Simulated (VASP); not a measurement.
A run of VASP 6.6.1:

Contents of INCAR:

```
ALGO     = Normal         # electronic algorithm
EDIFF    = 1E-7           # SCF threshold, eV
EDIFFG   = -0.02          # ionic threshold
ENCUT    = 520            # plane-wave cutoff, eV
GGA      = PE             # functional
IBRION   = 2              # ionic algorithm
ISIF     = 2              # what is computed and relaxed
ISMEAR   = -1             # smearing method
LASPH    = True           # aspherical terms in the spheres
LCHARG   = False          # write CHGCAR
LREAL    = Auto         
LUSENCCL = False        
LWAVE    = False          # write WAVECAR
NELECT   = 476.0        
NELM     = 60             # most SCF steps
NSW      = 90             # ionic steps
PREC     = Accurate       # precision mode
SIGMA    = 0.01           # smearing width, eV
```

Contents of KPOINTS:

```
k-points
0
Gamma
  1 1 1
```

Contents of POSCAR:

```
W18Se36F
1.0
    9.7497821400      0.0000000800      0.0000000000
   -4.8748911500      8.4435589800      0.0000000000
    0.0000000000      0.0000000000     12.8261208300
W Se F
18 36 1
Direct
    0.2226161000      0.1107428600      0.7478615100
    0.1107145700      0.2225767200      0.2521383400
    0.2206695000      0.4436409000      0.7441792200
    0.1107109200      0.5548331800      0.2521318800
    0.2226286600      0.7784953700      0.7478670700
    0.1126634500      0.8896845300      0.2558274400
    0.5548882900      0.1107511000      0.7478674100
    0.4436055600      0.2206330400      0.2558152300
    0.5557709100      0.4447979000      0.7479061900
    0.4447529800      0.5557280200      0.2520861500
    0.5557762700      0.7776113300      0.7479003000
    0.4436033800      0.8896876100      0.2558139100
    0.8897333400      0.1127071300      0.7441806300
    0.7784420800      0.2225840800      0.2521344500
    0.8897242400      0.4436519200      0.7441899400
    0.7775651500      0.5557370500      0.2520905400
    0.8885851500      0.7776086000      0.7479049100
    0.7775671700      0.8885484800      0.2520935500
    0.1104770900      0.2228976800      0.8766042400
    0.2209184100      0.1123826300      0.3852145600
    0.1124249900      0.2209525100      0.6147836800
    0.2228537700      0.1104241500      0.1233937800
    0.1104839300      0.5541989600      0.8766101500
    0.2221107900      0.4444026800      0.3827333400
    0.1124153200      0.5580833300      0.6147957600
    0.2222222200      0.4444444400      0.1200516600
    0.1106573100      0.8886377900      0.8789632100
    0.2209174500      0.7752346100      0.3852098500
    0.1112389900      0.8889237500      0.6172602100
    0.2228537400      0.7791285200      0.1233904100
    0.4444444400      0.2222222200      0.8799483400
    0.5580329100      0.1123796800      0.3852151500
    0.4444505500      0.2221415800      0.6172695300
    0.5541488900      0.1104321300      0.1233882500
    0.4444444400      0.5555555600      0.8799483400
    0.5560696200      0.4455603200      0.3836128900
    0.4455949100      0.5561070900      0.6163808900
    0.5555555600      0.4444444400      0.1200516600
    0.4447462600      0.8886430200      0.8789659800
    0.5560647600      0.7772194200      0.3836072500
    0.4444417600      0.8889323600      0.6172556300
    0.5555555600      0.7777777800      0.1200516600
    0.7791821800      0.2228982600      0.8766130700
    0.8888884100      0.1112010200      0.3827359800
    0.7752948500      0.2209635600      0.6147923700
    0.8885982500      0.1106215500      0.1210346900
    0.7777777800      0.5555555600      0.8799483400
    0.8888860200      0.4444096900      0.3827341100
    0.7772608700      0.5561137400      0.6163874800
    0.8885976100      0.4446943800      0.1210298200
    0.7807370100      0.8947175700      0.8760774300
    0.8877321200      0.7772214900      0.3836163600
    0.7772718800      0.8877836600      0.6163780900
    0.8946783700      0.7807001900      0.1239223400
    0.3333340000      0.3333340000      0.0000000000
```

Potentials or basis: VASP PAW PBE potentials, release 64 (W_sv, Se, F).

Run with:

```sh
$ cat potpaw_PBE.64/W_sv/POTCAR potpaw_PBE.64/Se/POTCAR potpaw_PBE.64/F/POTCAR > POTCAR
$ mpirun -np 1 vasp_gam > vasp.out
```

Hardware: 1 × NVIDIA H100 80GB with 1 thread of Intel(R) Xeon(R) Platinum 8481C CPU @ 2.70GHz (Sapphire Rapids), on a shared host.

Estimate the wall time of this run.

It took 24 min on 1 × NVIDIA H100 80GB with 1 thread of Intel(R) Xeon(R) Platinum 8481C CPU @ 2.70GHz (Sapphire Rapids), on a shared host, peak memory 1.8 GiB. Counts: scf iterations 168, k points 1, ion steps 18.
